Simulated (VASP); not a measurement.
# CdTe (pbe) (Imm2) in VASP: a series of runs

The runs below take CdTe (pbe) through single point, with PBE.

Everything below comes from runs of VASP 6.6.1. Logs are shortened: lines on timing, memory, paths and dates and some standing lists are left out, and cuts for length are marked.

## (1) The cell of the first run

It takes space group Imm2 (No. 44, orthorhombic). Conventional cell: a = 4.679 Å, b = 4.727 Å, c = 6.575 Å, α = 90.00°, β = 90.00°, γ = 90.00°. Cd (site symmetry mm2) has 4 Te at 2.87 Å within 3.8 Å. Te (site symmetry mm2) has 4 Cd at 2.87 Å within 3.8 Å.

## (2) Single point, PBE

File INCAR:

```
PREC = Accurate ; ENCUT = 500
EDIFF = 1E-6 ; ISMEAR = 0
SIGMA = 0.01 ; LREAL = False
LASPH = True ; NELM = 120
ALGO = Normal ; ISIF = 2
LWAVE = False ; LCHARG = False
GGA = PE ; NBANDS = 16
GGA_COMPAT = False
```

File KPOINTS:

```
Automatic mesh
0
Gamma
  8 8 8
```

File POSCAR:

```
CdTe
1.0
    0.0170840116      3.3256041161      3.2876809437
    3.3256041161      0.0170840116      3.2876809437
    3.3426881278      3.3426881278      0.0000000001
Cd Te
1 1
Direct
    0.0009210265      0.0009210265     -0.0009210265
    0.2490789735      0.2490789735      0.2509210265
```

Potentials or basis: VASP PAW PBE potentials, release 64 (Cd, Te).

The run is started by

```sh
$ cat potpaw_PBE.64/Cd/POTCAR potpaw_PBE.64/Te/POTCAR > POTCAR
$ mpirun -np 1 vasp_std > vasp.out
```

OUTCAR:

```text
PREC = Accurate
   ENCUT = 500
   EDIFF = 1E-6
   ISMEAR = 0
   LREAL = False
   LASPH = True
   NELM = 120
   ISIF = 2
   GGA = PE

 ion  position               nearest neighbor table
   1  0.001  0.001  0.999-   2 2.87   2 2.87   2 2.87   2 2.87
   2  0.249  0.249  0.251-   1 2.87   1 2.87   1 2.87   1 2.87

  LATTYP: Found a body centered orthorhombic cell.
 ALAT       =     4.6789540032
 B/A-ratio  =     1.0103272830
 C/A-ratio  =     1.4053059472

  Lattice vectors:

 A1 = (   3.3256041162,   0.0170840117,  -3.2876809436)
 A2 = (  -3.3256041161,  -0.0170840116,  -3.2876809437)
 A3 = (   0.0170840116,   3.3256041161,   3.2876809437)

Analysis of symmetry for initial positions (statically):
=====================================================================
 Subroutine PRICEL returns:
 Original cell was already a primitive cell.

 Routine SETGRP: Setting up the symmetry group for a
 body centered orthorhombic supercell.

 Subroutine GETGRP returns: Found  4 space group operations
 (whereof  4 operations were pure point group operations)
 out of a pool of  8 trial point group operations.

The static configuration has the point symmetry C_2v.

Analysis of symmetry for dynamics (positions and initial velocities):
=====================================================================
 Subroutine PRICEL returns:
 Original cell was already a primitive cell.

 Routine SETGRP: Setting up the symmetry group for a
 body centered orthorhombic supercell.

 Subroutine GETGRP returns: Found  4 space group operations
 (whereof  4 operations were pure point group operations)
 out of a pool of  8 trial point group operations.

The dynamic configuration has the point symmetry C_2v.

 Subroutine INISYM returns: Found  4 space group operations
 (whereof  4 operations are pure point group operations),
 and found     1 'primitive' translations

----------------------------------------------------------------------------------------

                                     Primitive cell

  volume of cell :      72.7192

  direct lattice vectors                    reciprocal lattice vectors
     0.017084012  3.325604116  3.287680944    -0.151124970  0.151124970  0.152082884
     3.325604116  0.017084012  3.287680944     0.151124970 -0.151124970  0.152082884
     3.342688128  3.342688128  0.000000000     0.149580212  0.149580212 -0.152082884

  length of vectors
     4.676406803  4.676406803  4.727274885     0.262310344  0.262310344  0.260533459

[... 74 lines left out ...]
   ISPIN  =      1    spin polarized calculation?
   LNONCOLLINEAR =      F non collinear calculations
   LSORBIT =      F    spin-orbit coupling
   LASPH  =      T    aspherical Exc in radial PAW
   ENCUT  =  500.0 eV  36.75 Ry    6.06 a.u.   8.53  8.53  8.62*2*pi/ulx,y,z
   NELM   =    120;   NELMIN=  2; NELMDL= -5     # of ELM steps
   EDIFF  = 0.1E-05   stopping-criterion for ELM
   LREAL  =      F    real-space projection
   EDIFFG = 0.1E-04   stopping-criterion for IOM
   NSW    =      0    number of steps for IOM
   IBRION =     -1    ionic relax: 0-MD 1-quasi-New 2-CG
   NFREE  =      0    steps in history (QN), initial steepest desc. (CG)
   ISIF   =      2    stress and relaxation
   ISYM   =      2    0-nonsym 1-usesym 2-fastsym
   POTIM  = 0.5000    time-step for ionic-motion
   TEBEG  =    0.0;   TEEND  =   0.0 temperature during run
   PSTRESS=    0.0 pullay stress
   NELECT =      18.0000    total number of electrons
   NUPDOWN=      -1.0000    fix difference up-down
   EMIN   =  10.00;   EMAX   =-10.00  energy-range for DOS
   EFERMI =   0.00;   METHOD = LEGACY
   ISMEAR =     0;   SIGMA  =   0.01  broadening in eV -4-tet -1-fermi 0-gaus
   EFERMI_NEDOS =   21; number of points for ismear=-14 and -15
   IALGO  =     38    algorithm
   IMIX   =      4    mixing-type and parameters
     AMIX     =   0.40;   BMIX     =  1.00
     AMIX_MAG =   1.60;   BMIX_MAG =  1.00
  volume/ion in A,a.u.               =      36.36       245.37
  Fermi-wavevector in a.u.,A,eV,Ry     =   1.027896  1.942442 14.375514  1.056570
  Thomas-Fermi vector in A             =   2.161865
   LORBIT       =      0    0 simple, 1 ext, 2 COOP (PROOUT), +10 PAW based schemes
   GGA     = PE    functional components
   LHFCALC =     F    Hartree Fock is set to
   AEXX    =    0.0000 exact exchange contribution
   IVDW    =     0    specifies the selected vdW correction
   LEPSILON=     F    determine dielectric tensor
   LRPA    =     F    only Hartree local field effects (RPA)
 non-spin polarized calculation
 Gauss-broadening in eV      SIGMA  =   0.01
  energy-cutoff  :      500.00
  volume of cell :       72.72
 maximum number of plane-waves:      1873
 NGX is ok and might be reduce to    36
   NGX = 17   NGY = 17   NGZ = 17

 number of electron      18.0000005 magnetization

 Free energy of the ion-electron system (eV)
  ---------------------------------------------------
  ext. energy  EPLUGINS =         0.00000000
  ---------------------------------------------------
  free energy    TOTEN  =        -4.81134205 eV

  energy without entropy =       -4.81134205  energy(sigma->0) =       -4.81134205

 E-fermi :   1.8849     XC(G=0):  -8.2945

 val. band max:        1.7898661592   @ k =   0.0000   0.0000   0.0000
 cond. band min:       2.3405009487   @ k =   0.0000   0.0000   0.0000
 fundamental gap:      0.5506347895
 Fermi energy:         1.8849186041

 k-point     1 :       0.0000    0.0000    0.0000
  band No.  band energies     occupation
      1      -9.0479      2.00000
      2      -6.3123      2.00000
      3      -6.3120      2.00000
      4      -6.3096      2.00000
      5      -6.0973      2.00000
      6      -6.0965      2.00000
[... 433 lines left out ...]
      3      -6.2714      2.00000
      4      -6.1714      2.00000
      5      -6.0982      2.00000
      6      -6.0898      2.00000
[... 8 lines left out ...]
     15      10.9468      0.00000
     16      11.0267      0.00000

 [... further k-points ...]
[... 5 lines left out ...]
  --------------------------------------------------------------------------------------
  -------------------------------------------------------------------------------------
  Total       -0.0322890     -0.0322890      0.0514096     -0.0883280     -0.0000000     -0.0000000
  in kB       -0.7114040     -0.7114040      1.1326759     -1.9460750     -0.0000000     -0.0000000
  external PRESSURE =      -0.0967107 kB  Pullay stress =       0.0000000 kB

 VOLUME and BASIS-vectors are now :
 -----------------------------------------------------------------------------
  energy-cutoff  :      500.00
  volume of cell :       72.72
      direct lattice vectors                 reciprocal lattice vectors
     0.017084012  3.325604116  3.287680944    -0.151124970  0.151124970  0.152082884
     3.325604116  0.017084012  3.287680944     0.151124970 -0.151124970  0.152082884
     3.342688128  3.342688128  0.000000000     0.149580212  0.149580212 -0.152082884

 POSITION                                       TOTAL-FORCE (eV/Angst)
 -----------------------------------------------------------------------------------
      3.34269      3.34269      0.00606        -0.000000     -0.000000      0.001600
      1.67134      1.67134      1.63778         0.000000      0.000000     -0.001600
 -----------------------------------------------------------------------------------
    total drift:                               -0.000000     -0.000000      0.000014

  FREE ENERGIE OF THE ION-ELECTRON SYSTEM (eV)
  ---------------------------------------------------
  free  energy   TOTEN  =        -4.8113420542 eV

  energy  without entropy=       -4.8113420542  energy(sigma->0) =       -4.81134205
```

stdout:

```text
POSCAR found type information on POSCAR CdTe
 POSCAR found :  2 types and       2 ions
 scaLAPACK will be used
 LDA part: xc-table for (Slater+PW92), standard interpolation
 POSCAR, INCAR and KPOINTS ok, starting setup
 FFT: planning ... GRIDC
 FFT: planning ... GRID_SOFT
 FFT: planning ... GRID
 WAVECAR not read
 entering main loop
```

Run time: 2.7 min. Hardware: 1 thread of Intel Xeon 8259CL, shared host; peak memory 0.27 GiB.

Results:

```yaml
Free_energy: -4.8113 eV
Pressure: 0.0 GPa
Band_gap_on_the_k_mesh: 0.55 eV, direct
```

Levels at points of the mesh, in eV from the valence-band top:
```csv
k point,band 6,band 7,band 8,band 9,band 10,band 11,band 12,band 13
"(0.00, 0.00, 0.00)",-7.89,-0.06,-0.01,0.00,0.55,4.58,4.62,4.66
"(0.50, 0.00, 0.00)",-7.58,-4.07,-0.76,-0.68,1.70,5.13,5.21,6.98
"(0.50, 0.50, 0.00)",-7.46,-3.98,-1.74,-1.66,2.56,2.73,8.52,8.76
"(0.00, 0.00, 0.50)",-7.59,-4.09,-0.70,-0.68,1.76,5.18,5.23,6.98
"(0.50, 0.00, 0.50)",-7.47,-4.03,-1.66,-1.65,2.68,2.74,8.42,8.76
```

Caveat: spin-orbit coupling is left out, which moves the levels of the heavy elements.

## (3) Single point, PBE (strained cell)

File INCAR:

```
PREC     = Accurate       # precision mode
ENCUT    = 500            # plane-wave cutoff, eV
EDIFF    = 1E-6           # SCF threshold, eV
ISMEAR   = 0              # smearing method
SIGMA    = 0.02           # smearing width, eV
LREAL    = F              # projectors in reciprocal space
LASPH    = T              # aspherical terms in the spheres
NELM     = 120            # most SCF steps
ALGO     = Normal         # electronic algorithm
ISIF     = 2              # what is computed and relaxed
LWAVE    = F              # write WAVECAR
LCHARG   = F              # write CHGCAR
GGA      = PE             # functional
NBANDS   = 16             # bands
GGA_COMPAT= F
```

File KPOINTS:

```
regular mesh
0
Gamma
  8 8 8
```

File POSCAR:

```
CdTe
1.0
    0.0206849513      3.3220031765      3.3013182252
    3.3220031765      0.0206849513      3.3013182252
    3.3426881278      3.3426881278      0.0000000000
Cd Te
1 1
Direct
    0.0011374482      0.0011374482     -0.0011374482
    0.2488625518      0.2488625518      0.2511374482
```

Potentials or basis: VASP PAW PBE potentials, release 64 (Cd, Te).

The run is started by

```sh
$ cat potpaw_PBE.64/Cd/POTCAR potpaw_PBE.64/Te/POTCAR > POTCAR
$ mpirun -np 1 vasp_std > vasp.out
```

Wall time 2.5 min (1 thread of Intel Xeon 8259CL, shared host); peak memory 0.28 GiB.

The run converged. Its results:

| Quantity | Value |
| --- | --- |
| Free energy | -4.8113 eV |
| Pressure | -0.1 GPa |
| Band gap on the k mesh | 0.54 eV, direct |

Stress tensor (GPa, compression positive):
```
-0.11 -0.23  0.00
-0.23 -0.11  0.00
 0.00  0.00 -0.01
```

Levels at points of the mesh, in eV from the valence-band top:
```csv
k point,band 5,band 6,band 7,band 8,band 9,band 10,band 11,band 12,band 13,band 14
"(0.00, 0.00, 0.00)",-7.88,-7.88,-0.06,-0.01,0.00,0.54,4.57,4.62,4.67,7.35
"(0.50, 0.00, 0.00)",-7.88,-7.58,-4.06,-0.75,-0.69,1.69,5.14,5.19,6.98,8.41
"(0.50, 0.50, 0.00)",-7.86,-7.46,-3.99,-1.73,-1.63,2.57,2.76,8.49,8.75,8.78
"(0.00, 0.00, 0.50)",-7.87,-7.59,-4.08,-0.69,-0.68,1.77,5.20,5.22,6.98,8.38
"(0.50, 0.00, 0.50)",-7.86,-7.47,-4.02,-1.66,-1.65,2.66,2.74,8.42,8.77,8.78
```

Caveat: the cell differs from its parent crystal (strained cell); spin-orbit coupling is left out, which moves the levels of the heavy elements.

## (4) Single point, PBE (strained cell)

File INCAR:

```
  PREC = Accurate
  ENCUT = 500
  EDIFF = 1E-6
  ISMEAR = 0
  SIGMA = 0.02
  LREAL = F
  LASPH = T
  NELM = 120
  ALGO = Normal
  ISIF = 2
  LWAVE = F
  LCHARG = F
  GGA = PE
  NBANDS = 16
  GGA_COMPAT = F
```

File KPOINTS:

```
Automatic mesh
0
Gamma
  8 8 8
```

File POSCAR:

```
CdTe
1.0
    0.0205747424      3.3221133853      3.2986762873
    3.3221133853      0.0205747424      3.2986762873
    3.3426881278      3.3426881278      0.0000000001
Cd Te
1 1
Direct
    0.0011374482      0.0011374482     -0.0011374482
    0.2488625518      0.2488625518      0.2511374482
```

The run is started by

```sh
$ cat potpaw_PBE.64/Cd/POTCAR potpaw_PBE.64/Te/POTCAR > POTCAR
$ mpirun -np 1 vasp_std > vasp.out
```

Wall time 2.6 min (1 thread of Intel Xeon 8259CL, shared host); peak memory 0.28 GiB.

The run converged. Its results:

| Property | Result |
| --- | --- |
| Free energy | -4.8113 eV |
| Pressure | -0.1 GPa |
| Band gap on the k mesh | 0.55 eV, direct |

Stress tensor (GPa, compression positive):
```
-0.09 -0.23  0.00
-0.23 -0.09  0.00
 0.00  0.00  0.02
```

Levels at points of the mesh, in eV from the valence-band top:
| k point | band 5 | band 6 | band 7 | band 8 | band 9 | band 10 | band 11 | band 12 | band 13 | band 14 |
| --- | --- | --- | --- | --- | --- | --- | --- | --- | --- | --- |
| (0.00, 0.00, 0.00) | -7.88 | -7.88 | -0.06 | -0.01 | 0.00 | 0.55 | 4.57 | 4.62 | 4.67 | 7.35 |
| (0.50, 0.00, 0.00) | -7.88 | -7.58 | -4.07 | -0.75 | -0.69 | 1.69 | 5.14 | 5.19 | 6.98 | 8.42 |
| (0.50, 0.50, 0.00) | -7.86 | -7.46 | -3.99 | -1.73 | -1.64 | 2.57 | 2.76 | 8.50 | 8.75 | 8.78 |
| (0.00, 0.00, 0.50) | -7.88 | -7.59 | -4.09 | -0.68 | -0.68 | 1.77 | 5.20 | 5.22 | 6.98 | 8.39 |
| (0.50, 0.00, 0.50) | -7.86 | -7.47 | -4.02 | -1.66 | -1.65 | 2.66 | 2.74 | 8.42 | 8.77 | 8.78 |

Caveat: the cell differs from its parent crystal (strained cell); spin-orbit coupling is left out, which moves the levels of the heavy elements.

## (5) Overview

| cell | smearing | gap on the mesh (eV) | pressure (GPa) |
| --- | --- | --- | --- |
| a = 4.676, b = 4.676, c = 4.727 Å, angles 59.6, 59.6, 60.0°, 2 atoms | gaussian 0.01 eV | 0.55 | 0.0 |
| a = 4.683, b = 4.683, c = 4.727 Å, angles 59.7, 59.7, 59.8°, 2 atoms | gaussian 0.02 eV | 0.54 | -0.1 |
| a = 4.682, b = 4.682, c = 4.727 Å, angles 59.7, 59.7, 59.8°, 2 atoms | gaussian 0.02 eV | 0.55 | -0.1 |

Alike in all rows: task single point; level PBE; potentials or basis VASP PAW PBE potentials, release 64 (Cd, Te); no spin polarisation; k mesh 8 × 8 × 8; cutoff (eV) 500.

Caveats: spin-orbit coupling is left out, which moves the levels of the heavy elements.

Total energies depend on the potentials used, so only differences within one code and one set of settings carry meaning.
